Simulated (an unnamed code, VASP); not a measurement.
# Be3ZnSe: VASP beside the unnamed code

```
Be Zn Se
1.0
     5.83345    0.00000    0.00000
    -2.91673    5.05192    0.00000
     0.00000    0.00000    5.07519
Be Zn Se
6 2 2
Direct
  0.48740 0.51260 0.98646
  0.48740 0.97480 0.98646
  0.02520 0.51260 0.98646
  0.51260 0.48740 0.48646
  0.51260 0.02520 0.48646
  0.97480 0.48740 0.48646
  0.33333 0.66667 0.08726
  0.66667 0.33333 0.58726
  0.33333 0.66667 0.66890
  0.66667 0.33333 0.16890
```

Alike in both runs: task relaxation of cell and atoms; functional PBE; k mesh 3 × 3 × 3; occupations gaussian, width 0.2 eV; no spin polarisation.

|  | VASP | unnamed code |
| --- | --- | --- |
| version | VASP 6.6.1 | unnamed code |
| potentials or method | VASP PAW PBE potentials, release 64 (Be, Zn, Se), cutoff 600 eV | scalar-relativistic, plane waves, PAW |
| valence electrons in the cell | 48 | 68 |

The unnamed code gave:

```
gap on the k mesh at the Fermi level, each at its own relaxed structure (eV) : none
relaxed volume (Å³/atom)                                                     : 21.40
relaxed cell length with the largest relative difference (Å)                 : 6.907
```

Task: Estimate VASP's values.

Result: gap on the k mesh at the Fermi level, each at its own relaxed structure (eV): none; relaxed volume (Å³/atom): 21.56; relaxed cell length with the largest relative difference (Å): 6.931.

A gap of «none» marks a metal or a gap that the smearing closes. VASP's potentials hold 48 valence electrons a cell and the unnamed code's 68, so a difference there can come from the potentials and not from the codes.

The k mesh is coarse, so the values compare programs but aren't converged. Noted on VASP's run: the volume moved by over 15 %.

Cost of the runs:

|  | VASP | unnamed code |
| --- | --- | --- |
| wall time | not given | 71 s |
| run on | 1 core | 1 thread |
| processor | Intel Xeon 8259CL | AMD EPYC 7R43 (Zen 3) |
| launch command | `mpirun -np 1 vasp_std > vasp.out` | `dft run input.yaml --threads 1 --pin off --max-ram 2560MiB --backend cpu --events-out ev --progress --plain --runs-dir out` |

Each run was timed once on a host shared with other jobs, which can slow it. The unnamed code's time covers its whole relaxation, of 11 steps. The unnamed code was a development build.
